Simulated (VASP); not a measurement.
# PC30 (a cell with a defect) in VASP: relaxation of the atoms with PBE

Aim: the relaxation of the atoms of PC30 (a cell with a defect) with PBE.

All numbers are computed with VASP 6.6.1; they aren't measurements. Logs are shortened: lines on timing, memory, paths and dates and some standing lists are left out, and cuts for length are marked.

### 1 The cell of the first run

The cell holds a defect, 31 atoms: a = 6.186 Å, b = 6.186 Å, c = 6.186 Å, α = 109.47°, β = 109.47°, γ = 109.47°.

### 2 Relaxation of the atoms, PBE

Input file INCAR:

```
SYSTEM = PC30
PREC     = Accurate       ! precision mode
ENCUT    = 520            ! plane-wave cutoff, eV
EDIFF    = 1E-7           ! SCF threshold, eV
ISMEAR   = -1             ! smearing method
SIGMA    = 0.01           ! smearing width, eV
LREAL    = Auto         
LASPH    = .True.         ! aspherical terms in the spheres
NELM     = 120            ! most SCF steps
ALGO     = Normal         ! electronic algorithm
ISIF     = 2              ! what is computed and relaxed
LWAVE    = .False.        ! write WAVECAR
LCHARG   = .False.        ! write CHGCAR
GGA      = PE             ! functional
IBRION   = 2              ! ionic algorithm
NSW      = 100            ! ionic steps
EDIFFG   = -0.03          ! ionic threshold
NELECT   = 127.0        
GGA_COMPAT= .False.      
NELMIN   = 4
```

Input file KPOINTS:

```
Automatic mesh
0
Gamma
  1 1 1
  0.25 0.25 0.25
```

Input file POSCAR:

```
PC30
1.0
   -3.5716218700      3.5716218700      3.5716218700
    3.5716218700     -3.5716218700      3.5716218700
    3.5716218700      3.5716218700     -3.5716218700
C P
30 1
Direct
    0.0000000000      0.0000000000      0.0000000000
    0.0000000000      0.2500000000      0.7500000000
    0.0000000000      0.5000000000      0.5000000000
    0.0000000000      0.7500000000      0.2500000000
    0.2500000000      0.0000000000      0.7500000000
    0.2500000000      0.2500000000      0.5000000000
    0.2500000000      0.7500000000      0.0000000000
    0.5000000000      0.0000000000      0.5000000000
    0.5000000000      0.2500000000      0.2500000000
    0.5000000000      0.5000000000      0.0000000000
    0.5000000000      0.7500000000      0.7500000000
    0.7500000000      0.0000000000      0.2500000000
    0.7500000000      0.2500000000      0.0000000000
    0.7500000000      0.5000000000      0.7500000000
    0.7500000000      0.7500000000      0.5000000000
    0.0000000000      0.0000000000      0.7500000000
    0.0000000000      0.2500000000      0.5000000000
    0.0000000000      0.5000000000      0.2500000000
    0.0000000000      0.7500000000      0.0000000000
    0.2500000000      0.0000000000      0.5000000000
    0.2500000000      0.2500000000      0.2500000000
    0.2500000000      0.5000000000      0.0000000000
    0.2500000000      0.7500000000      0.7500000000
    0.5000000000      0.0000000000      0.2500000000
    0.5000000000      0.2500000000      0.0000000000
    0.5000000000      0.5000000000      0.7500000000
    0.7500000000      0.0000000000      0.0000000000
    0.7500000000      0.2500000000      0.7500000000
    0.7500000000      0.5000000000      0.5000000000
    0.7500000000      0.7500000000      0.2500000000
    0.5000000000      0.7500000000      0.5000000000
```

Potentials or basis: VASP PAW PBE potentials, release 64 (C, P).

Launch:

```console
$ cat potpaw_PBE.64/C/POTCAR potpaw_PBE.64/P/POTCAR > POTCAR
$ mpirun -np 1 vasp_std > vasp.out
```

OUTCAR:

```text
SYSTEM = PC30
   PREC = Accurate
   ENCUT = 520
   EDIFF = 1E-7
   ISMEAR = -1
   LREAL = Auto
   LASPH = .True.
   NELM = 120
   ISIF = 2
   GGA = PE
   IBRION = 2
   NSW = 100
   EDIFFG = -0.03
   NELECT = 127.0
   NELMIN = 4

 ion  position               nearest neighbor table
   1  0.000  0.000  0.000-  16 1.55  19 1.55  21 1.55  27 1.55
   2  0.000  0.250  0.750-  16 1.55  17 1.55  22 1.55  28 1.55
   3  0.000  0.500  0.500-  17 1.55  18 1.55  23 1.55  29 1.55
   4  0.000  0.750  0.250-  18 1.55  19 1.55  20 1.55  30 1.55
   5  0.250  0.000  0.750-  16 1.55  20 1.55  23 1.55  25 1.55
   6  0.250  0.250  0.500-  17 1.55  20 1.55  21 1.55  26 1.55
[... 9 lines left out ...]
  16  0.000  0.000  0.750-   1 1.55   2 1.55   5 1.55  15 1.55
  17  0.000  0.250  0.500-   2 1.55   3 1.55   6 1.55  12 1.55
  18  0.000  0.500  0.250-   3 1.55   4 1.55  13 1.55
  19  0.000  0.750  0.000-   1 1.55   4 1.55   7 1.55  14 1.55
  20  0.250  0.000  0.500-   4 1.55   5 1.55   6 1.55   8 1.55
  21  0.250  0.250  0.250-   1 1.55   6 1.55   9 1.55
  22  0.250  0.500  0.000-   2 1.55   7 1.55  10 1.55
  23  0.250  0.750  0.750-   3 1.55   5 1.55   7 1.55  11 1.55
  24  0.500  0.000  0.250-   7 1.55   8 1.55   9 1.55  12 1.55
  25  0.500  0.250  0.000-   5 1.55   9 1.55  10 1.55  13 1.55
  26  0.500  0.500  0.750-   6 1.55  10 1.55  11 1.55  14 1.55
  27  0.750  0.000  0.000-   1 1.55  11 1.55  12 1.55  13 1.55
  28  0.750  0.250  0.750-   2 1.55   8 1.55  13 1.55  14 1.55
  29  0.750  0.500  0.500-   3 1.55   9 1.55  14 1.55  15 1.55
  30  0.750  0.750  0.250-   4 1.55  10 1.55  12 1.55  15 1.55
  31  0.500  0.750  0.500-   8 1.55  11 1.55  15 1.55

  LATTYP: Found a body centered cubic cell.
 ALAT       =     7.1432437400

  Lattice vectors:

 A1 = (  -3.5716218700,   3.5716218700,   3.5716218700)
 A2 = (   3.5716218700,  -3.5716218700,   3.5716218700)
 A3 = (   3.5716218700,   3.5716218700,  -3.5716218700)

Analysis of symmetry for initial positions (statically):
=====================================================================
 Subroutine PRICEL returns:
 Original cell was already a primitive cell.

 Routine SETGRP: Setting up the symmetry group for a
 body centered cubic supercell.

 Subroutine GETGRP returns: Found  6 space group operations
 (whereof  2 operations were pure point group operations)
 out of a pool of 48 trial point group operations.

The static configuration has the point symmetry C_1h.
 The point group associated with its full space group is C_3v.

Analysis of symmetry for dynamics (positions and initial velocities):
=====================================================================
 Subroutine PRICEL returns:
 Original cell was already a primitive cell.

 Routine SETGRP: Setting up the symmetry group for a
 body centered cubic supercell.

 Subroutine GETGRP returns: Found  6 space group operations
 (whereof  2 operations were pure point group operations)
 out of a pool of 48 trial point group operations.

The dynamic configuration has the point symmetry C_1h.
 The point group associated with its full space group is C_3v.

 Subroutine INISYM returns: Found  6 space group operations
 (whereof  2 operations are pure point group operations),
 and found     1 'primitive' translations

----------------------------------------------------------------------------------------

                                     Primitive cell

  volume of cell :     182.2453

  direct lattice vectors                    reciprocal lattice vectors
    -3.571621870  3.571621870  3.571621870     0.000000000  0.139992423  0.139992423
     3.571621870 -3.571621870  3.571621870     0.139992423  0.000000000  0.139992423
     3.571621870  3.571621870 -3.571621870     0.139992423  0.139992423  0.000000000

  length of vectors
     6.186230544  6.186230544  6.186230544     0.197979183  0.197979183  0.197979183

  position of ions in fractional coordinates (direct lattice)
     0.000000000  0.000000000  0.000000000
     0.000000000  0.250000000  0.750000000
     0.000000000  0.500000000  0.500000000
     0.000000000  0.750000000  0.250000000
     0.250000000  0.000000000  0.750000000
     0.250000000  0.250000000  0.500000000
[... 23 lines left out ...]
     0.750000000  0.750000000  0.250000000
     0.500000000  0.750000000  0.500000000

  ion indices of the primitive-cell ions
   primitive index   ion index
                 1           1
                 2           2
                 3           3
                 4           4
                 5           5
                 6           6
[... 23 lines left out ...]
                30          30
                31          31

----------------------------------------------------------------------------------------

 KPOINTS: Automatic mesh

Automatic generation of k-mesh.
 Grid dimensions read from file:
 generate k-points for:    1    1    1

 Generating k-lattice:

  Cartesian coordinates                     Fractional coordinates (reciprocal lattice)
     0.000000000  0.139992423  0.139992423     1.000000000  0.000000000  0.000000000
     0.139992423  0.000000000  0.139992423     0.000000000  1.000000000  0.000000000
     0.139992423  0.139992423  0.000000000     0.000000000  0.000000000  1.000000000

  Length of vectors
     0.197979183  0.197979183  0.197979183

  Shift w.r.t. Gamma in fractional coordinates (k-lattice)
     0.250000000  0.250000000  0.250000000

 Subroutine IBZKPT returns following result:
 ===========================================

 Found      1 irreducible k-points:

 Following reciprocal coordinates:
            Coordinates               Weight
  0.250000  0.250000  0.250000      2.000000
   k-points           NKPTS =      1   k-points in BZ     NKDIM =      1   number of bands    NBANDS=     79
   number of dos      NEDOS =    301   number of ions     NIONS =     31
   total plane-waves  NPLWV = 110592
   dimension x,y,z NGX =    48 NGY =   48 NGZ =   48
   dimension x,y,z NGXF=    96 NGYF=   96 NGZF=   96
   ions per type =              30   1
   NGX,Y,Z   is equivalent  to a cutoff of  12.90, 12.90, 12.90 a.u.
   NGXF,Y,Z  is equivalent  to a cutoff of  25.80, 25.80, 25.80 a.u.
 SYSTEM =  PC30
   PREC   = accura    normal or accurate (medium, high low for compatibility)
   ISTART =      0    job   : 0-new  1-cont  2-samecut
   ICHARG =      2    charge: 1-file 2-atom 10-const
   ISPIN  =      1    spin polarized calculation?
   LNONCOLLINEAR =      F non collinear calculations
   LSORBIT =      F    spin-orbit coupling
   LASPH  =      T    aspherical Exc in radial PAW
   ENCUT  =  520.0 eV  38.22 Ry    6.18 a.u.  11.50 11.50 11.50*2*pi/ulx,y,z
   NELM   =    120;   NELMIN=  4; NELMDL= -5     # of ELM steps
   EDIFF  = 0.1E-06   stopping-criterion for ELM
   LREAL  =      T    real-space projection
   EDIFFG = -.3E-01   stopping-criterion for IOM
   NSW    =    100    number of steps for IOM
   IBRION =      2    ionic relax: 0-MD 1-quasi-New 2-CG
   NFREE  =      1    steps in history (QN), initial steepest desc. (CG)
   ISIF   =      2    stress and relaxation
   ISYM   =      2    0-nonsym 1-usesym 2-fastsym
   POTIM  = 0.5000    time-step for ionic-motion
   TEBEG  =    0.0;   TEEND  =   0.0 temperature during run
   PSTRESS=    0.0 pullay stress
   NELECT =     127.0000    total number of electrons
   NUPDOWN=      -1.0000    fix difference up-down
   EMIN   =  10.00;   EMAX   =-10.00  energy-range for DOS
   EFERMI =   0.00;   METHOD = LEGACY
   ISMEAR =    -1;   SIGMA  =   0.01  broadening in eV -4-tet -1-fermi 0-gaus
   EFERMI_NEDOS =   21; number of points for ismear=-14 and -15
   IALGO  =     38    algorithm
   IMIX   =      4    mixing-type and parameters
     AMIX     =   0.40;   BMIX     =  1.00
     AMIX_MAG =   1.60;   BMIX_MAG =  1.00
  volume/ion in A,a.u.               =       5.88        39.67
  Fermi-wavevector in a.u.,A,eV,Ry     =   1.451412  2.742770 28.661975  2.106596
  Thomas-Fermi vector in A             =   2.568912
   LORBIT       =      0    0 simple, 1 ext, 2 COOP (PROOUT), +10 PAW based schemes
   GGA     = PE    functional components
   LHFCALC =     F    Hartree Fock is set to
   AEXX    =    0.0000 exact exchange contribution
   IVDW    =     0    specifies the selected vdW correction
   LEPSILON=     F    determine dielectric tensor
   LRPA    =     F    only Hartree local field effects (RPA)
 conjugate gradient relaxation of ions
 non-spin polarized calculation
  energy-cutoff  :      520.00
  volume of cell :      182.25
 maximum number of plane-waves:      4904
 NGX is ok and might be reduce to    48

--------------------------------------- Ionic step        1  -------------------------------------------

 number of electron     127.0000029 magnetization

 Free energy of the ion-electron system (eV)
  ---------------------------------------------------
  ext. energy  EPLUGINS =         0.00000000
  ---------------------------------------------------
  free energy    TOTEN  =      -241.40449018 eV

  energy without entropy =     -241.39062723  energy(sigma->0) =     -241.39755871

------------------------ aborting loop because EDIFF is reached ----------------------------------------

  FORCE on cell =-STRESS in cart. coord.  units (eV):
  Direction    XX          YY          ZZ          XY          YZ          ZX
  --------------------------------------------------------------------------------------
  -------------------------------------------------------------------------------------
  Total       49.6467859     49.6467859     49.6467859    -10.9163852    -10.9163852    -10.9163852
  in kB      436.4608644    436.4608644    436.4608644    -95.9694537    -95.9694537    -95.9694537
  external PRESSURE =     436.4608644 kB  Pullay stress =       0.0000000 kB
[... 176 lines left out ...]
  FREE ENERGIE OF THE ION-ELECTRON SYSTEM (eV)
  ---------------------------------------------------
  free  energy   TOTEN  =      -245.3554834834 eV

  energy  without entropy=     -245.3416205398  energy(sigma->0) =     -245.34855201

[... ionic steps 4 to 14 ...]

--------------------------------------- Ionic step       15  -------------------------------------------

 number of electron     127.0000002 magnetization

------------------------ aborting loop because EDIFF is reached ----------------------------------------
[... 125 lines left out ...]
--------------------------------------- Ionic step       17  -------------------------------------------

 number of electron     127.0000002 magnetization

 Free energy of the ion-electron system (eV)
  ---------------------------------------------------
  ext. energy  EPLUGINS =         0.00000000
  ---------------------------------------------------
  free energy    TOTEN  =      -247.20114877 eV

  energy without entropy =     -247.18728582  energy(sigma->0) =     -247.19421729

 E-fermi :  13.9630     XC(G=0): -13.2618

 val. band max:       10.2824300680   @ k =   0.2500   0.2500   0.2500
 cond. band min:      13.9630148249   @ k =   0.2500   0.2500   0.2500
 fundamental gap:      3.6805847569
 Fermi energy:        13.9630148249

 k-point     1 :       0.2500    0.2500    0.2500
  band No.  band energies     occupation
      1     -10.1602      2.00000
      2     -10.1602      2.00000
      3      -9.9298      2.00000
      4      -9.2448      2.00000
      5      -6.0663      2.00000
      6      -5.9129      2.00000
[... 67 lines left out ...]
     74      16.1768      0.00000
     75      16.1768      0.00000
 [bands above 75 left out]

------------------------ aborting loop because EDIFF is reached ----------------------------------------

  FORCE on cell =-STRESS in cart. coord.  units (eV):
  Direction    XX          YY          ZZ          XY          YZ          ZX
  --------------------------------------------------------------------------------------
  -------------------------------------------------------------------------------------
  Total       38.3032909     38.3032909     38.3032909    -10.8221474    -10.8221474    -10.8221474
  in kB      336.7365509    336.7365509    336.7365509    -95.1409787    -95.1409787    -95.1409787
  external PRESSURE =     336.7365509 kB  Pullay stress =       0.0000000 kB
[... 46 lines left out ...]
  FREE ENERGIE OF THE ION-ELECTRON SYSTEM (eV)
  ---------------------------------------------------
  free  energy   TOTEN  =      -247.2011487667 eV

  energy  without entropy=     -247.1872858231  energy(sigma->0) =     -247.19421729

 reached required accuracy - stopping structural energy minimisation
```

Run time: 13 min. Hardware: 1 thread of Intel Xeon 8481C, shared host; peak memory 0.32 GiB.

What came out:

| Item | Value |
| --- | --- |
| Free energy | -247.2011 eV |
| Energy gained by relaxing | 187.0 meV/atom |
| Ionic steps | 17 |
| Largest force after relaxing | 0.023 eV/Å |

Forces on the atoms (eV/Å):
```
C    0.004 -0.008  0.004
C    0.004  0.004 -0.008
C   -0.002  0.001  0.018
C   -0.002  0.018  0.001
C    0.004  0.005  0.005
C    0.001 -0.002  0.018
C    0.001  0.018 -0.002
C   -0.008  0.006 -0.008
C    0.018 -0.002  0.001
C    0.018  0.001 -0.002
C   -0.008 -0.008  0.006
C    0.005  0.005  0.004
C   -0.008  0.004  0.004
C    0.005  0.004  0.005
C    0.006 -0.008 -0.008
C    0.003  0.000  0.000
C    0.006  0.006 -0.015
C   -0.002 -0.001 -0.001
C    0.006 -0.015  0.006
C   -0.003  0.004 -0.011
C   -0.001 -0.002 -0.001
C   -0.001 -0.001 -0.002
C   -0.003 -0.011  0.004
C   -0.011  0.004 -0.003
C   -0.015  0.006  0.006
C   -0.011 -0.003  0.004
C    0.000  0.000  0.003
C    0.000  0.003  0.000
C    0.004 -0.003 -0.011
C    0.004 -0.011 -0.003
P   -0.014 -0.014 -0.014
```

Step by step:
```csv
step,energy change (eV),largest force (eV/Å),pressure (GPa)
1,0.0000,14.4915,43.65
2,1.1939,8.0710,45.92
3,-3.9510,4.3245,37.37
4,-3.9619,4.5774,37.36
5,-4.9658,2.0465,36.45
6,-5.0853,1.8696,36.29
7,-5.6744,0.8226,34.32
8,-5.6758,0.7711,34.24
9,-5.7445,0.5964,33.68
10,-5.7741,0.3576,33.80
11,-5.7909,0.1643,33.56
12,-5.7914,0.1543,33.59
13,-5.7956,0.0922,33.61
14,-5.7958,0.1009,33.61
15,-5.7965,0.0477,33.65
16,-5.7965,0.0461,33.65
17,-5.7967,0.0235,33.67
```

Final structure:
```
C P
1.0
    -3.57162    3.57162    3.57162
     3.57162   -3.57162    3.57162
     3.57162    3.57162   -3.57162
C P
30 1
Cartesian
  0.0239 0.0162 0.0239
  3.5955 1.8097 -1.7696
  3.5989 0.0130 -0.0037
  3.5989 -1.7895 1.7989
  1.7981 3.5855 -1.7719
  1.7989 1.8131 -0.0037
  1.7989 -1.7895 3.5989
  0.0204 3.5146 0.0204
  -0.0037 1.8131 1.7989
  -0.0037 0.0130 3.5989
  3.5920 1.8062 1.7288
  -1.7719 3.5855 1.7981
  -1.7696 1.8097 3.5955
  1.7997 3.5839 1.7997
  1.7288 1.8062 3.5920
  2.6913 2.6835 -2.6739
  2.6933 0.9075 -0.8761
  2.7641 -0.8842 0.9016
  2.6933 -2.6619 2.6933
  0.9252 2.6800 -0.8770
  0.9016 0.9783 0.9016
  0.9016 -0.8842 2.7641
  4.4968 0.9088 0.8942
  -0.8770 2.6800 0.9252
  -0.8761 0.9075 2.6933
  2.6946 2.7110 0.8942
  -2.6739 2.6835 2.6913
  0.8977 4.4771 0.8977
  0.8942 2.7110 2.6946
  0.8942 0.9088 4.4968
  2.2477 0.4619 2.2477
```

Caveat: the k points lie up to 1.24 Å⁻¹ apart, too coarse for converged energies and pressures of a metal; the cell carries a net charge on a neutralising background, which shifts energy and pressure; the cell is charged against a uniform background, so pressure and absolute levels hang on convention; an odd number of electrons without spin polarisation forces a metal; a magnetic or distorted state may lie lower.
